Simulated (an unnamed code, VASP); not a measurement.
This is a calculation of MgI2 for the unnamed code.

File input.yaml:

```yaml
crystal:
  lattice:
    - [4.1944799318, 0.0, 0.0]
    - [-2.0972399659, 3.6325261766, 0.0]
    - [0.0, 0.0, 6.9705366983]
  atoms:
    - { symbol: I, position: [0.6666666667, 0.3333333333, 0.75] }
    - { symbol: I, position: [0.3333333333, 0.6666666667, 0.25] }
    - { symbol: Mg, position: [0.0, 0.0, 0.0] }
hamiltonian:
  xc: r2scan
  pseudopotentials: { kind: paw }
kpoints:
  mp_grid: { grid: [8, 8, 4] }
scf:
  occupations: { method: fermi_dirac, width: 0.05 }
output:
  forces: true
  stress: true
  eigenvalues: true
```

Potentials or basis: unnamed-code PAW.

Command:

```console
$ dft run input.yaml --threads 2 --pin off --max-ram 5632MiB --backend cpu --events-out ev --progress --plain --runs-dir out
```

Set up the same calculation for VASP 6.6.1. Potentials there: VASP PAW PBE potentials, release 64 (I, Mg).

As run (the cutoff follows the program's own potentials):

The input POSCAR:

```
MgI2
1.0
    4.1944799318      0.0000000000      0.0000000000
   -2.0972399659      3.6325261766      0.0000000000
    0.0000000000      0.0000000000      6.9705366983
I Mg
2 1
Direct
    0.6666666667      0.3333333333      0.7500000000
    0.3333333333      0.6666666667      0.2500000000
    0.0000000000      0.0000000000      0.0000000000
```

INCAR.step1

```
ALGO     = Normal         # electronic algorithm
EDIFF    = 1E-4           # SCF threshold, eV
ENCUT    = 520            # plane-wave cutoff, eV
GGA      = PE             # functional
ISMEAR   = -1             # smearing method
LASPH    = T              # aspherical terms in the spheres
LCHARG   = F              # write CHGCAR
LREAL    = F              # projectors in reciprocal space
LWAVE    = T              # write WAVECAR
NBANDS   = 15             # bands
NELM     = 80             # most SCF steps
PREC     = Accurate       # precision mode
SIGMA    = 0.05           # smearing width, eV
```

Contents of INCAR.step2:

```
ALGO     = Normal         # electronic algorithm
EDIFF    = 1E-6           # SCF threshold, eV
ENCUT    = 520            # plane-wave cutoff, eV
ISIF     = 2              # what is computed and relaxed
ISMEAR   = -1             # smearing method
ISTART   = 1            
LASPH    = T              # aspherical terms in the spheres
LCHARG   = T              # write CHGCAR
LELF     = T              # ELF
LMIXTAU  = T            
LREAL    = F              # projectors in reciprocal space
LVHAR    = T            
LWAVE    = F              # write WAVECAR
METAGGA  = R2SCAN         # meta-GGA
NBANDS   = 15             # bands
NELM     = 80             # most SCF steps
PREC     = Accurate       # precision mode
SIGMA    = 0.05           # smearing width, eV
```

File KPOINTS:

```
k-points
0
Gamma
  8 8 4
```

Potentials or basis: VASP PAW PBE potentials, release 64 (I, Mg).

Launch:

```bash
$ cat potpaw_PBE.64/I/POTCAR potpaw_PBE.64/Mg/POTCAR > POTCAR
$ cp INCAR.step1 INCAR
$ mpirun -np 1 vasp_std > vasp.out
$ cp INCAR.step2 INCAR
$ mpirun -np 1 vasp_std > vasp.out
```

Both were run:

|  | VASP | unnamed code | unnamed code less VASP |
| --- | --- | --- | --- |
| gap on the k mesh at the Fermi level (eV) | 4.04 | 4.07 | +0.031 |
| least direct gap on the mesh (eV) | 4.26 | 4.28 | +0.029 |
| pressure (GPa) | -1.1 | -1.0 | +0.11 |
| traceless stress, the component that is largest in VASP (GPa) | -0.48 | -0.49 | -0.003 |
| rms of the force components (eV/Å) | 0.224 | 0.215 | -0.0082 |

VASP's potentials were made for PBE, not for r2SCAN. Atom by atom the forces differ by 0.008 eV/Å (rms over components). With one functional, cell and mesh, what is left measures potentials, basis and numerics. VASP's potentials hold 16 valence electrons a cell and the unnamed code's 44, so a difference there can come from the potentials and not from the codes.

Spin-orbit coupling is off throughout.

Time and hardware:

- unnamed code: 22 s of wall time on 2 threads of an Intel Xeon at 2.5 GHz (Skylake/Cascade Lake), started by `dft run input.yaml --threads 2 --pin off --max-ram 5632MiB --backend cpu --events-out ev --progress --plain --runs-dir out`.

Each time is that of a single run on a shared host, so it is rough. A time includes anything else that the run computed. The unnamed code was a development build.
